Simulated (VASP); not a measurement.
# Fe (Fd-3m) in VASP: a series of runs

The runs below take Fe through single point, with revPBE.

All numbers are computed with VASP 6.6.1; they aren't measurements. Logs are shortened: lines on timing, memory, paths and dates and some standing lists are left out, and cuts for length are marked.

## Step 1: The cell of the first run

The structure is cubic, space group Fd-3m (No. 227). Conventional cell: a = 5.030 Å, b = 5.030 Å, c = 5.030 Å, α = 90.00°, β = 90.00°, γ = 90.00°. Fe (site symmetry -43m) has 4 Fe at 2.18 Å within 2.9 Å.

## Step 2: Single point, revPBE, collinear spin, antiferromagnetic start (volume scaled by 1.08)

INCAR

```
PREC = Accurate
ENCUT = 520
EDIFF = 1E-6
ISMEAR = -1
SIGMA = 0.05
LREAL = F
LASPH = T
NELM = 150
ALGO = Normal
ISIF = 2
LWAVE = F
LCHARG = F
ISPIN = 2
MAGMOM = 2.5 -2.5
LORBIT = 11
LMAXMIX = 4
GGA = RE
NBANDS = 19
```

KPOINTS

```
Automatic mesh
0
Gamma
  13 13 13
```

POSCAR

```
Fe
1.0
    0.0000000000      2.5151991602      2.5151991602
    2.5151991602      0.0000000000      2.5151991602
    2.5151991602      2.5151991602      0.0000000000
Fe
2
Direct
    0.1250000000      0.1250000000      0.1250000000
    0.8750000000      0.8750000000      0.8750000000
```

Potentials or basis: VASP PAW PBE potentials, release 64 (Fe).

On the command line:

```
cat potpaw_PBE.64/Fe/POTCAR > POTCAR
mpirun -np 1 vasp_std > vasp.out
```

OUTCAR:

```text
PREC = Accurate
   ENCUT = 520
   EDIFF = 1E-6
   ISMEAR = -1
   LREAL = F
   LASPH = T
   NELM = 150
   ISIF = 2
   ISPIN = 2
   LORBIT = 11
   GGA = RE

 ion  position               nearest neighbor table
   1  0.125  0.125  0.125-   2 2.18   2 2.18   2 2.18   2 2.18
   2  0.875  0.875  0.875-   1 2.18   1 2.18   1 2.18   1 2.18

  LATTYP: Found a face centered cubic cell.
 ALAT       =     5.0303983204

  Lattice vectors:

 A1 = (   0.0000000000,   2.5151991602,   2.5151991602)
 A2 = (   2.5151991602,   0.0000000000,   2.5151991602)
 A3 = (   2.5151991602,   2.5151991602,   0.0000000000)

Analysis of symmetry for initial positions (statically):
=====================================================================
 Subroutine PRICEL returns:
 Original cell was already a primitive cell.

 Routine SETGRP: Setting up the symmetry group for a
 face centered cubic supercell.

 Subroutine GETGRP returns: Found 48 space group operations
 (whereof 12 operations were pure point group operations)
 out of a pool of 48 trial point group operations.

The static configuration has the point symmetry D_3d.
 The point group associated with its full space group is O_h .

Analysis of symmetry for dynamics (positions and initial velocities):
=====================================================================
 Subroutine PRICEL returns:
 Original cell was already a primitive cell.

 Routine SETGRP: Setting up the symmetry group for a
 face centered cubic supercell.

 Subroutine GETGRP returns: Found 48 space group operations
 (whereof 12 operations were pure point group operations)
 out of a pool of 48 trial point group operations.

The dynamic configuration has the point symmetry D_3d.
 The point group associated with its full space group is O_h .

Analysis of structural, dynamic, and magnetic symmetry:
=====================================================================
 Subroutine PRICEL returns:
 Original cell was already a primitive cell.

 Routine SETGRP: Setting up the symmetry group for a
 face centered cubic supercell.

 Subroutine GETGRP returns: Found 48 space group operations
 (whereof 12 operations were pure point group operations)
 out of a pool of 48 trial point group operations.

The overall configuration has the point symmetry D_3d.
 The point group associated with its full space group is O_h .
[... 111 lines left out ...]
   NUPDOWN=      -1.0000    fix difference up-down
   EMIN   =  10.00;   EMAX   =-10.00  energy-range for DOS
   EFERMI =   0.00;   METHOD = LEGACY
   ISMEAR =    -1;   SIGMA  =   0.05  broadening in eV -4-tet -1-fermi 0-gaus
   EFERMI_NEDOS =   21; number of points for ismear=-14 and -15
   IALGO  =     38    algorithm
   IMIX   =      4    mixing-type and parameters
     AMIX     =   0.40;   BMIX     =  1.00
     AMIX_MAG =   1.60;   BMIX_MAG =  1.00
  volume/ion in A,a.u.               =      15.91       107.38
  Fermi-wavevector in a.u.,A,eV,Ry     =   1.301765  2.459978 23.056310  1.694591
  Thomas-Fermi vector in A             =   2.432877
   LORBIT       =     11    0 simple, 1 ext, 2 COOP (PROOUT), +10 PAW based schemes
   GGA     = RE    functional components
   LHFCALC =     F    Hartree Fock is set to
   AEXX    =    0.0000 exact exchange contribution
   IVDW    =     0    specifies the selected vdW correction
   LEPSILON=     F    determine dielectric tensor
   LRPA    =     F    only Hartree local field effects (RPA)
 spin polarized calculation
  energy-cutoff  :      520.00
  volume of cell :       31.82
 maximum number of plane-waves:       881
   NGX = 13   NGY = 13   NGZ = 13

 number of electron      16.0000002 magnetization      -0.0000000

 number of electron      16.0000002 magnetization       0.0000000

 Free energy of the ion-electron system (eV)
  ---------------------------------------------------
  ext. energy  EPLUGINS =         0.00000000
  ---------------------------------------------------
  free energy    TOTEN  =       -13.08325578 eV

  energy without entropy =      -13.05945200  energy(sigma->0) =      -13.07135389

 E-fermi :   2.9246     XC(G=0): -10.9617

 val. band max:        2.9181178389   @ k =  -0.1538   0.1538   0.0000
 cond. band min:       2.9482635981   @ k =   0.4615   0.2308   0.0000
 fundamental gap:      0.0301457593
 Fermi energy:         2.9246458333

 spin component 1

 k-point     1 :       0.0000    0.0000    0.0000
  band No.  band energies     occupation
      1      -3.2769      1.00000
      2       0.5340      1.00000
      3       0.5340      1.00000
      4       0.7390      1.00000
      5       0.7390      1.00000
      6       0.7390      1.00000
[... 517 lines left out ...]
     18      20.2686      0.00000
     19      21.4840      0.00000

 [... further k-points ...]

 spin component 2

 k-point     1 :       0.0000    0.0000    0.0000
  band No.  band energies     occupation
      1      -3.2769      1.00000
      2       0.5340      1.00000
      3       0.5340      1.00000
      4       0.7390      1.00000
      5       0.7390      1.00000
      6       0.7390      1.00000
[... 517 lines left out ...]
     18      20.2686      0.00000
     19      21.4840      0.00000

 [... further k-points ...]
[... 5 lines left out ...]
  --------------------------------------------------------------------------------------
  -------------------------------------------------------------------------------------
  Total       -2.0388041     -2.0388041     -2.0388041      0.0000000      0.0000000      0.0000000
  in kB     -102.6452704   -102.6452704   -102.6452704      0.0000000      0.0000000      0.0000000
  external PRESSURE =    -102.6452704 kB  Pullay stress =       0.0000000 kB

 VOLUME and BASIS-vectors are now :
 -----------------------------------------------------------------------------
  energy-cutoff  :      520.00
  volume of cell :       31.82
      direct lattice vectors                 reciprocal lattice vectors
     0.000000000  2.515199160  2.515199160    -0.198791415  0.198791415  0.198791415
     2.515199160  0.000000000  2.515199160     0.198791415 -0.198791415  0.198791415
     2.515199160  2.515199160  0.000000000     0.198791415  0.198791415 -0.198791415

 POSITION                                       TOTAL-FORCE (eV/Angst)
 -----------------------------------------------------------------------------------
      0.62880      0.62880      0.62880        -0.000000      0.000000      0.000000
      4.40160      4.40160      4.40160         0.000000     -0.000000     -0.000000
 -----------------------------------------------------------------------------------
    total drift:                                0.000000     -0.000000     -0.000000

  FREE ENERGIE OF THE ION-ELECTRON SYSTEM (eV)
  ---------------------------------------------------
  free  energy   TOTEN  =       -13.0832557831 eV

  energy  without entropy=      -13.0594519952  energy(sigma->0) =      -13.07135389

 total charge

# of ion       s       p       d       tot
------------------------------------------
    1        0.548   0.381   6.377   7.306
    2        0.548   0.381   6.377   7.306
--------------------------------------------------
tot          1.095   0.763  12.754  14.613

 magnetization (x)

# of ion       s       p       d       tot
------------------------------------------
    1       -0.000  -0.000  -0.001  -0.001
    2        0.000   0.000   0.001   0.001
--------------------------------------------------
tot          0.000   0.000   0.000   0.000
```

OSZICAR:

```text
N       E                     dE             d eps       ncg     rms          rms(c)
DAV:   1     0.841128012869E+02    0.84113E+02   -0.66652E+03  6416   0.988E+02
DAV:   2    -0.109194098387E+02   -0.95032E+02   -0.81482E+02  6414   0.196E+02
DAV:   3    -0.144402341175E+02   -0.35208E+01   -0.33050E+01  7149   0.502E+01
DAV:   4    -0.144720931743E+02   -0.31859E-01   -0.31838E-01  7243   0.454E+00
DAV:   5    -0.144725139206E+02   -0.42075E-03   -0.42074E-03  7174   0.483E-01    0.125E+01
DAV:   6    -0.133434162813E+02    0.11291E+01   -0.61476E+00  7436   0.495E+01    0.674E+00
DAV:   7    -0.129973258138E+02    0.34609E+00   -0.10380E+00  7609   0.194E+01    0.281E+00
DAV:   8    -0.130256126212E+02   -0.28287E-01   -0.39707E-02 10063   0.302E+00    0.159E+00
DAV:   9    -0.130595335652E+02   -0.33921E-01   -0.47326E-02  9966   0.533E+00    0.876E-01
DAV:  10    -0.130756179746E+02   -0.16084E-01   -0.27964E-02 10839   0.403E+00    0.400E-01
DAV:  11    -0.130809004097E+02   -0.52824E-02   -0.12328E-02 10722   0.259E+00    0.333E-01
DAV:  12    -0.130830823241E+02   -0.21819E-02   -0.14548E-02  9994   0.345E+00    0.190E-01
DAV:  13    -0.130830282871E+02    0.54037E-04   -0.31487E-03  9788   0.138E+00    0.105E-01
DAV:  14    -0.130832200994E+02   -0.19181E-03   -0.54865E-04  9439   0.709E-01    0.411E-02
DAV:  15    -0.130832505869E+02   -0.30488E-04   -0.16760E-04 10782   0.311E-01    0.991E-03
DAV:  16    -0.130832552957E+02   -0.47088E-05   -0.31279E-05  9884   0.600E-02    0.501E-03
DAV:  17    -0.130832557831E+02   -0.48738E-06   -0.10056E-06  4731   0.208E-02
   1 F= -.13083256E+02 E0= -.13071354E+02  d E =-.238038E-01  mag=     0.0000
```

stdout:

```text
POSCAR found type information on POSCAR Fe
 POSCAR found :  1 types and       2 ions
 scaLAPACK will be used
 -----------------------------------------------------------------------------
|                                                                             |
|                                                                             |
|     You enforced a specific xc type in the INCAR file but a different       |
|     I HOPE YOU KNOW WHAT YOU ARE DOING!                                     |
|                                                                             |
 -----------------------------------------------------------------------------

 LDA part: xc-table for (Slater+PW92), standard interpolation
 POSCAR, INCAR and KPOINTS ok, starting setup
 FFT: planning ... GRIDC
 FFT: planning ... GRID_SOFT
 FFT: planning ... GRID
 WAVECAR not read
 entering main loop
```

It took 66 s on 1 thread of Intel Xeon 6975P-C (Granite Rapids), shared host; peak memory 0.21 GiB.

Results:

| Property | Result |
| --- | --- |
| Free energy | -13.0833 eV |
| Pressure | -10.3 GPa |
| Band gap on the k mesh | zero (filled and empty bands overlap) |
| Net moment | 0.00 μB per cell |
| Valence electrons inside the program's atomic spheres | Fe 7.31 |

Caveat: the starting moments collapsed, and a magnetic state may lie lower; the PAW data sets were made with another functional, which shifts forces and pressure a little.

## Step 3: Single point, revPBE, collinear spin, antiferromagnetic start (volume scaled by 1.12)

INCAR

```
  PREC = Accurate
  ENCUT = 520
  EDIFF = 1E-7
  ISMEAR = -1
  SIGMA = 0.05
  LREAL = F
  LASPH = T
  NELM = 150
  ALGO = Normal
  ISIF = 2
  LWAVE = F
  LCHARG = F
  ISPIN = 2
  MAGMOM = 2.5 -2.5
  LORBIT = 11
  LMAXMIX = 4
  GGA = RE
  NBANDS = 19
```

KPOINTS is that of step 2.

POSCAR

```
Fe
1.0
    0.0000000000      2.5458753439      2.5458753439
    2.5458753439      0.0000000000      2.5458753439
    2.5458753439      2.5458753439      0.0000000000
Fe
2
Direct
    0.1250000000      0.1250000000      0.1250000000
    0.8750000000      0.8750000000      0.8750000000
```

Potentials or basis: VASP PAW PBE potentials, release 64 (Fe).

On the command line:

```
cat potpaw_PBE.64/Fe/POTCAR > POTCAR
mpirun -np 1 vasp_std > vasp.out
```

OUTCAR:

```text
PREC = Accurate
   ENCUT = 520
   EDIFF = 1E-7
   ISMEAR = -1
   LREAL = F
   LASPH = T
   NELM = 150
   ISIF = 2
   ISPIN = 2
   LORBIT = 11
   GGA = RE

 ion  position               nearest neighbor table
   1  0.125  0.125  0.125-   2 2.20   2 2.20   2 2.20   2 2.20
   2  0.875  0.875  0.875-   1 2.20   1 2.20   1 2.20   1 2.20

  LATTYP: Found a face centered cubic cell.
 ALAT       =     5.0917506878

  Lattice vectors:

 A1 = (   0.0000000000,   2.5458753439,   2.5458753439)
 A2 = (   2.5458753439,   0.0000000000,   2.5458753439)
 A3 = (   2.5458753439,   2.5458753439,   0.0000000000)

Analysis of symmetry for initial positions (statically):
=====================================================================
 Subroutine PRICEL returns:
 Original cell was already a primitive cell.

 Routine SETGRP: Setting up the symmetry group for a
 face centered cubic supercell.

 Subroutine GETGRP returns: Found 48 space group operations
 (whereof 12 operations were pure point group operations)
 out of a pool of 48 trial point group operations.

[... 718 lines left out ...]

 spin component 2

 k-point     1 :       0.0000    0.0000    0.0000
  band No.  band energies     occupation
      1      -3.3856      1.00000
      2       0.3818      1.00000
      3       0.3818      1.00000
      4       0.5575      1.00000
      5       0.5575      1.00000
      6       0.5575      1.00000
[... 517 lines left out ...]
     18      19.6334      0.00000
     19      20.6681      0.00000

 [... further k-points ...]
[... 5 lines left out ...]
  --------------------------------------------------------------------------------------
  -------------------------------------------------------------------------------------
  Total       -2.7635196     -2.7635196     -2.7635196      0.0000000      0.0000000     -0.0000000
  in kB     -134.1626802   -134.1626802   -134.1626802      0.0000000      0.0000000     -0.0000000
  external PRESSURE =    -134.1626802 kB  Pullay stress =       0.0000000 kB

 VOLUME and BASIS-vectors are now :
 -----------------------------------------------------------------------------
  energy-cutoff  :      520.00
  volume of cell :       33.00
      direct lattice vectors                 reciprocal lattice vectors
     0.000000000  2.545875344  2.545875344    -0.196396104  0.196396104  0.196396104
     2.545875344  0.000000000  2.545875344     0.196396104 -0.196396104  0.196396104
     2.545875344  2.545875344  0.000000000     0.196396104  0.196396104 -0.196396104

 POSITION                                       TOTAL-FORCE (eV/Angst)
 -----------------------------------------------------------------------------------
      0.63647      0.63647      0.63647         0.000000      0.000000      0.000000
      4.45528      4.45528      4.45528        -0.000000     -0.000000     -0.000000
 -----------------------------------------------------------------------------------
    total drift:                                0.000000     -0.000000     -0.000000

  FREE ENERGIE OF THE ION-ELECTRON SYSTEM (eV)
  ---------------------------------------------------
  free  energy   TOTEN  =       -12.9957873174 eV

  energy  without entropy=      -12.9707133986  energy(sigma->0) =      -12.98325036

 total charge

# of ion       s       p       d       tot
------------------------------------------
    1        0.535   0.362   6.350   7.247
    2        0.535   0.362   6.350   7.247
--------------------------------------------------
tot          1.070   0.724  12.701  14.495

 magnetization (x)

# of ion       s       p       d       tot
------------------------------------------
    1       -0.000  -0.000  -0.000  -0.000
    2        0.000   0.000   0.000   0.000
--------------------------------------------------
tot          0.000   0.000   0.000   0.000
```

Run time: 79 s. Hardware: 1 thread of Intel Xeon 6975P-C (Granite Rapids), shared host; peak memory 0.22 GiB.

Results:

| Property | Result |
| --- | --- |
| Free energy | -12.9958 eV |
| Pressure | -13.4 GPa |
| Band gap on the k mesh | zero (filled and empty bands overlap) |
| Net moment | 0.00 μB per cell |
| Valence electrons inside the program's atomic spheres | Fe 7.25 |

Caveat: the starting moments collapsed, and a magnetic state may lie lower; the PAW data sets were made with another functional, which shifts forces and pressure a little.

## Step 4: Single point, revPBE (volume scaled by 0.88)

INCAR

```
SYSTEM = Fe
PREC = Accurate
ENCUT = 520
EDIFF = 1E-6
ISMEAR = -1
SIGMA = 0.1
LREAL = .FALSE.
LASPH = .TRUE.
NELM = 60
ALGO = Normal
ISIF = 2
LWAVE = .FALSE.
LCHARG = .TRUE.
GGA = RE
LELF = .TRUE.
LVHAR = .TRUE.
NBANDS = 15
```

KPOINTS

```
regular mesh
0
G
  13 13 13
  0 0 0
```

POSCAR

```
Fe
1.0
    0.0000000000      2.3503803785      2.3503803785
    2.3503803785      0.0000000000      2.3503803785
    2.3503803785      2.3503803785      0.0000000000
Fe
2
Direct
    0.1250000000      0.1250000000      0.1250000000
    0.8750000000      0.8750000000      0.8750000000
```

On the command line:

```
cat potpaw_PBE.64/Fe/POTCAR > POTCAR
mpirun -np 1 vasp_std > vasp.out
```

Wall time 18 s (1 thread of Intel Xeon Platinum 8559C (Emerald Rapids), shared host); peak memory 0.17 GiB.

The run converged. Its results:

| Property | Result |
| --- | --- |
| Free energy | -13.0064 eV |
| Pressure | 21.8 GPa |
| Band gap on the k mesh | zero (band 8 reaches 5.09 eV, above the bottom of band 9 at 4.19 eV) |

Levels at points of the mesh, in eV from the Fermi level:
```
           k point  band 5  band 6  band 7  band 8  band 9  band 10  band 11  band 12
(0.00, 0.00, 0.00)   -2.76   -2.76   -0.45   -0.45   -0.45     1.44     1.44    15.35
```

Caveat: the PAW data sets were made with another functional, which shifts forces and pressure a little; the run has no spin polarisation. Spin polarisation is off, so any magnetic state and its effect on volume and gap are missing.

(Part 1 of 2 ends here.)
